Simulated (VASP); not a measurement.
# Hf (R-3m) in VASP: single point with PBEsol

Aim: the single point of Hf with PBEsol.

Everything below comes from runs of VASP 6.6.1. Logs are shortened: lines on timing, memory, paths and dates and some standing lists are left out, and cuts for length are marked.

## 1. The cell of the first run

Symmetry: R-3m, No. 166, trigonal system. The conventional cell has a = 3.180 Å, b = 3.180 Å, c = 7.329 Å, α = 90.00°, β = 90.00°, γ = 120.00°. Hf (site symmetry -3m) has 12 Hf at 3.06 to 3.18 Å within 4.0 Å.

## 2. Single point, PBEsol (strained)

INCAR reads:

```
SYSTEM = Hf
  ALGO = Fast
  EDIFF = 1E-6
  ENCUT = 520
  GGA = PS
  ISIF = 2
  ISMEAR = 0
  ISYM = 0
  LASPH = .True.
  LCHARG = .False.
  LREAL = .False.
  LWAVE = .False.
  NBANDS = 11
  NELM = 60
  PREC = Accurate
  SIGMA = 0.1
```

KPOINTS reads:

```
k-points
0
Gamma
  15 14 15
  0 0 0
```

POSCAR reads:

```
Hf
1.0
    0.0000000000      2.2487712000      2.2487712000
    2.1599712000      0.0888000000      2.1599712000
    2.2487712000      2.2487712000      0.0000000000
Hf
1
Direct
    0.0000000000      0.0000000000      0.0000000000
```

Potentials or basis: VASP PAW PBE potentials, release 64 (Hf_pv).

Started as:

```console
$ cat potpaw_PBE.64/Hf_pv/POTCAR > POTCAR
$ mpirun -np 1 vasp_std > vasp.out
```

OUTCAR:

```text
SYSTEM = Hf
   EDIFF = 1E-6
   ENCUT = 520
   GGA = PS
   ISIF = 2
   ISMEAR = 0
   ISYM = 0
   LASPH = .True.
   LREAL = .False.
   NELM = 60
   PREC = Accurate

 ion  position               nearest neighbor table
   1  0.000  0.000  0.000-

IMPORTANT INFORMATION: All symmetrisations will be switched off!
NOSYMM: (Re-)initialisation of all symmetry stuff for point group C_1.

----------------------------------------------------------------------------------------

                                     Primitive cell

  volume of cell :      21.3968

  direct lattice vectors                    reciprocal lattice vectors
     0.000000000  2.248771200  2.248771200    -0.227010031  0.227010031  0.217677272
     2.159971200  0.088800000  2.159971200     0.236342790 -0.236342790  0.236342790
     2.248771200  2.248771200  0.000000000     0.217677272  0.227010031 -0.227010031

  length of vectors
     3.180242730  3.055951016  3.180242730     0.387879496  0.409357720  0.387879496

  position of ions in fractional coordinates (direct lattice)
     0.000000000  0.000000000  0.000000000

  ion indices of the primitive-cell ions
   primitive index   ion index
                 1           1

----------------------------------------------------------------------------------------

 KPOINTS: k-points

Automatic generation of k-mesh.
 Grid dimensions read from file:
 generate k-points for:   15   14   15

 Generating k-lattice:

  Cartesian coordinates                     Fractional coordinates (reciprocal lattice)
    -0.015134002  0.015134002  0.014511818     0.066666667  0.000000000  0.000000000
     0.016881628 -0.016881628  0.016881628     0.000000000  0.071428571  0.000000000
     0.014511818  0.015134002 -0.015134002     0.000000000  0.000000000  0.066666667

  Length of vectors
     0.025858633  0.029239837  0.025858633

  Shift w.r.t. Gamma in fractional coordinates (k-lattice)
     0.000000000  0.000000000  0.000000000

 -----------------------------------------------------------------------------
|                                                                             |
|           W    W    AA    RRRRR   N    N  II  N    N   GGGG   !!!           |
|           W    W   A  A   R    R  NN   N  II  NN   N  G    G  !!!           |
|           W    W  A    A  R    R  N N  N  II  N N  N  G       !!!           |
|           W WW W  AAAAAA  RRRRR   N  N N  II  N  N N  G  GGG   !            |
|           WW  WW  A    A  R   R   N   NN  II  N   NN  G    G                |
|           W    W  A    A  R    R  N    N  II  N    N   GGGG   !!!           |
|                                                                             |
|     Your reciprocal lattice and k-lattice belong to different lattice       |
|     classes:                                                                |
[... 76 lines left out ...]
   ISMEAR =     0;   SIGMA  =   0.10  broadening in eV -4-tet -1-fermi 0-gaus
   EFERMI_NEDOS =   21; number of points for ismear=-14 and -15
   IALGO  =     68    algorithm
   IMIX   =      4    mixing-type and parameters
     AMIX     =   0.40;   BMIX     =  1.00
     AMIX_MAG =   1.60;   BMIX_MAG =  1.00
  volume/ion in A,a.u.               =      21.40       144.39
  Fermi-wavevector in a.u.,A,eV,Ry     =   1.270453  2.400809 21.960512  1.614052
  Thomas-Fermi vector in A             =   2.403440
   LORBIT       =      0    0 simple, 1 ext, 2 COOP (PROOUT), +10 PAW based schemes
   GGA     = PS    functional components
   LHFCALC =     F    Hartree Fock is set to
   AEXX    =    0.0000 exact exchange contribution
   IVDW    =     0    specifies the selected vdW correction
   LEPSILON=     F    determine dielectric tensor
   LRPA    =     F    only Hartree local field effects (RPA)
 non-spin polarized calculation
 RMM-DIIS sequential band-by-band and
 Gauss-broadening in eV      SIGMA  =   0.10
  energy-cutoff  :      520.00
  volume of cell :       21.40
 maximum number of plane-waves:       587
   NGX = 11   NGY = 11   NGZ = 11

 number of electron      10.0000000 magnetization

 number of electron       9.9999999 magnetization

 Free energy of the ion-electron system (eV)
  ---------------------------------------------------
  ext. energy  EPLUGINS =         0.00000000
  ---------------------------------------------------
  free energy    TOTEN  =       -10.41375938 eV

  energy without entropy =      -10.40661321  energy(sigma->0) =      -10.41018629

 E-fermi :   4.8970     XC(G=0): -11.5963

 val. band max:        4.8958630741   @ k =  -0.2667  -0.1429   0.2000
 cond. band min:       4.8987634149   @ k =   0.0667  -0.0714   0.2000
 fundamental gap:      0.0029003408
 Fermi energy:         4.8969905541

 k-point     1 :       0.0000    0.0000    0.0000
  band No.  band energies     occupation
      1     -24.9368      2.00000
      2     -24.9354      2.00000
      3     -24.8524      2.00000
      4      -2.4719      2.00000
      5       5.9211      0.00000
      6       5.9214      0.00000
      7       6.9829      0.00000
      8       9.3052      0.00000
      9       9.3058      0.00000
     10      16.3972      0.00000
     11      18.0913      0.00000
[... 309 lines left out ...]
 k-point    24 :       0.0000    0.1429    0.0000
  band No.  band energies     occupation
      1     -25.0695      2.00000
      2     -24.9698      2.00000
      3     -24.9685      2.00000
      4      -1.6737      2.00000
      5       6.1181      0.00000
      6       6.3784      0.00000
      7       6.3788      0.00000
      8       8.7873      0.00000
      9       8.7879      0.00000
     10      17.7161      0.00000
     11      19.4878      0.00000

 [... further k-points ...]

------------------------ aborting loop because EDIFF is reached ----------------------------------------

  FORCE on cell =-STRESS in cart. coord.  units (eV):
  Direction    XX          YY          ZZ          XY          YZ          ZX
  --------------------------------------------------------------------------------------
  -------------------------------------------------------------------------------------
  Total        0.1066514      0.0819071      0.1066519     -0.3814974     -0.3814907      0.3842134
  in kB        7.9859947      6.1331553      7.9860336    -28.5662994    -28.5657989     28.7696708
  external PRESSURE =       7.3683945 kB  Pullay stress =       0.0000000 kB

 VOLUME and BASIS-vectors are now :
 -----------------------------------------------------------------------------
  energy-cutoff  :      520.00
  volume of cell :       21.40
      direct lattice vectors                 reciprocal lattice vectors
     0.000000000  2.248771200  2.248771200    -0.227010031  0.227010031  0.217677272
     2.159971200  0.088800000  2.159971200     0.236342790 -0.236342790  0.236342790
     2.248771200  2.248771200  0.000000000     0.217677272  0.227010031 -0.227010031

 POSITION                                       TOTAL-FORCE (eV/Angst)
 -----------------------------------------------------------------------------------
      0.00000      0.00000      0.00000         0.000000      0.000001      0.000003
 -----------------------------------------------------------------------------------
    total drift:                                0.000000      0.000001      0.000003

  FREE ENERGIE OF THE ION-ELECTRON SYSTEM (eV)
  ---------------------------------------------------
  free  energy   TOTEN  =       -10.4137593777 eV

  energy  without entropy=      -10.4066132102  energy(sigma->0) =      -10.41018629
```

OSZICAR:

```text
N       E                     dE             d eps       ncg     rms          rms(c)
DAV:   1     0.125917451618E+02    0.12592E+02   -0.57280E+03 34880   0.846E+02
DAV:   2    -0.103261351573E+02   -0.22918E+02   -0.22200E+02 43472   0.156E+02
DAV:   3    -0.107592101029E+02   -0.43307E+00   -0.42890E+00 43684   0.148E+01
DAV:   4    -0.107607168216E+02   -0.15067E-02   -0.15065E-02 39998   0.106E+00
DAV:   5    -0.107607243121E+02   -0.74905E-05   -0.74894E-05 43933   0.660E-02    0.470E+01
RMM:   6    -0.105040741039E+02    0.25665E+00   -0.16572E-01 35519   0.269E+00    0.275E+01
RMM:   7    -0.104173746732E+02    0.86699E-01   -0.32716E-01 39041   0.388E+00    0.138E+00
RMM:   8    -0.104135862524E+02    0.37884E-02   -0.21558E-02 38493   0.122E+00    0.154E-01
RMM:   9    -0.104137482238E+02   -0.16197E-03   -0.20929E-03 45685   0.396E-01    0.104E-01
RMM:  10    -0.104137529680E+02   -0.47441E-05   -0.25706E-04 45350   0.134E-01    0.746E-02
RMM:  11    -0.104137584128E+02   -0.54448E-05   -0.64998E-05 50359   0.641E-02    0.191E-02
RMM:  12    -0.104137604803E+02   -0.20675E-05   -0.10847E-05 42093   0.235E-02    0.167E-02
RMM:  13    -0.104137592542E+02    0.12261E-05   -0.40436E-06 39624   0.146E-02    0.498E-03
RMM:  14    -0.104137593777E+02   -0.12349E-06   -0.75203E-07 32582   0.599E-03
   1 F= -.10413759E+02 E0= -.10410186E+02  d E =-.714617E-02
```

Wall time 2.7 min (1 thread of Intel Xeon Platinum 8488C (Sapphire Rapids), shared host); peak memory 0.46 GiB.

What came out:

| Quantity | Value |
| --- | --- |
| Free energy | -10.4138 eV |
| Pressure | 0.7 GPa |
| Band gap on the k mesh | zero (bands 5 and 6 overlap by 1.83 eV) |

Stress tensor (GPa, compression positive):
```
 0.80 -2.86  2.88
-2.86  0.61 -2.86
 2.88 -2.86  0.80
```

Levels at points of the mesh, in eV from the Fermi level:
```tsv
k point	band 2	band 3	band 4	band 5	band 6	band 7	band 8	band 9
(0.00, 0.00, 0.00)	-29.83	-29.75	-7.37	1.02	1.02	2.09	4.41	4.41
(0.00, 0.50, 0.00)	-30.01	-30.00	-3.63	0.92	0.92	1.29	6.85	6.85
```

Caveat: the cell differs from its parent crystal (strained); the PAW data sets were made with another functional, which shifts forces and pressure a little; spin-orbit coupling is left out, which moves the levels of the heavy elements.
